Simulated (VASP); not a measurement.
Al16Si (a cell with a defect), 17 atoms in the cell. The cell holds a defect, 17 atoms: a = 6.996 Å, b = 6.996 Å, c = 6.996 Å, α = 109.47°, β = 109.47°, γ = 109.47°. 

- Program: VASP 6.6.1
- Task: single point
- Functional: LDA
- Potentials or basis: VASP PAW LDA potentials, release 64 (Al, Si)
- Cutoff: 400 eV
- k mesh: 3 × 3 × 3
- Occupations: methfessel-paxton, width 0.1 eV
- Spin: no spin polarisation
- Dipole correction: no
- Further INCAR settings: ALGO = Normal; EDIFF = 1e-06; NBANDS = 40

Potentials or basis: VASP PAW LDA potentials, release 64 (Al, Si).

Launch:

```sh
$ cat potpaw_LDA.64/Al/POTCAR potpaw_LDA.64/Si/POTCAR > POTCAR
$ mpirun -np 1 vasp_std > vasp.out
```

Hardware: 1 thread of Intel Xeon 8259CL (shared host).

Task: Estimate the wall time of this run.

Result: Run time: 3.9 min on 1 thread of Intel Xeon 8259CL, with other jobs on the host, peak memory 0.28 GiB. Counts: scf iterations 12, k points 14.
